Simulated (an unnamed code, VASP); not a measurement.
**GaSe5 in VASP and in the unnamed code**

Contents of INCAR:

```
  PREC = Accurate
  ENCUT = 520
  EDIFF = 1E-7
  ISMEAR = 0
  SIGMA = 0.1
  LREAL = False
  LASPH = True
  NELM = 60
  ALGO = Normal
  ISIF = 2
  LWAVE = False
  LCHARG = False
  GGA = PE
  NBANDS = 30
```

KPOINTS

```
Automatic mesh
0
Gamma
  3 3 4
```

File POSCAR:

```
GaSe5
1.0
    5.8204989200      0.0000000000      0.0000000000
   -2.9102494600      5.0406999300      0.0000000000
    0.0000000000      0.0000000000      6.6364155900
Ga Se
1 5
Direct
    0.0000000000      0.0000000000      0.0000000000
    0.3333333300      0.6666666700      0.5000000000
    0.6666666700      0.3333333300      0.5000000000
    0.0000000000      0.0000000000      0.5000000000
    0.0000000000      0.0000000000      0.7707687200
    0.0000000000      0.0000000000      0.2292312800
```

Input for the unnamed code:

```yaml
crystal:
  lattice:
    - [5.82049892, 0.0, 0.0]
    - [-2.91024946, 5.04069993, 0.0]
    - [0.0, 0.0, 6.63641559]
  atoms:
    - { symbol: Ga, position: [0.0, 0.0, 0.0] }
    - { symbol: Se, position: [0.33333333, 0.66666667, 0.5] }
    - { symbol: Se, position: [0.66666667, 0.33333333, 0.5] }
    - { symbol: Se, position: [0.0, 0.0, 0.5] }
    - { symbol: Se, position: [0.0, 0.0, 0.77076872] }
    - { symbol: Se, position: [0.0, 0.0, 0.22923128] }
basis:
  ecutwfc: 420
kpoints:
  mp_grid: { grid: [3, 3, 4] }
hamiltonian:
  xc: pbe
scf:
  occupations: { method: gaussian, width: 0.1 }
  lower_state_search: "off"
output:
  forces: true
  stress: true
  eigenvalues: true
```

Alike in both runs: task single point; functional PBE; k mesh 3 × 3 × 4; occupations gaussian, width 0.1 eV; no spin polarisation.

|  | VASP | unnamed code |
| --- | --- | --- |
| version | VASP 6.6.1 | unnamed code |
| potentials or method | VASP PAW PBE potentials, release 64 (Ga_d, Se) | scalar-relativistic, plane waves, PAW |
| plane-wave cutoff (eV) | 520 | 420 |
| valence electrons in the cell | 43 | 93 |

The unnamed code gave:

* gap on the k mesh at the Fermi level (eV): none
* rms of the force components (eV/Å): 10.279

**Question.** What did VASP give for the same quantities?

**Answer.** gap on the k mesh at the Fermi level (eV): none; rms of the force components (eV/Å): 10.273.

Atom by atom the forces differ by 0.005 eV/Å (rms over components). A gap of «none» marks a metal or a gap that the smearing closes. VASP's potentials hold 43 valence electrons a cell and the unnamed code's 93, so a difference there can come from the potentials and not from the codes.

The k mesh is coarse, so the values compare programs but aren't converged.

How long it took:

|  | VASP | unnamed code |
| --- | --- | --- |
| wall time | not given | 6 s |
| run on | 1 core | 1 thread |
| processor | Intel Xeon 8259CL | Arm Neoverse V2 |
| launch command | `mpirun -np 1 vasp_std > vasp.out` | `dft run input.yaml --threads 1 --pin off --max-ram 2560MiB --backend cpu --events-out ev --progress --plain --runs-dir out` |

Each run was timed once on a host shared with other jobs, which can slow it. A run may also have computed things that aren't shown. The unnamed code was a development build.
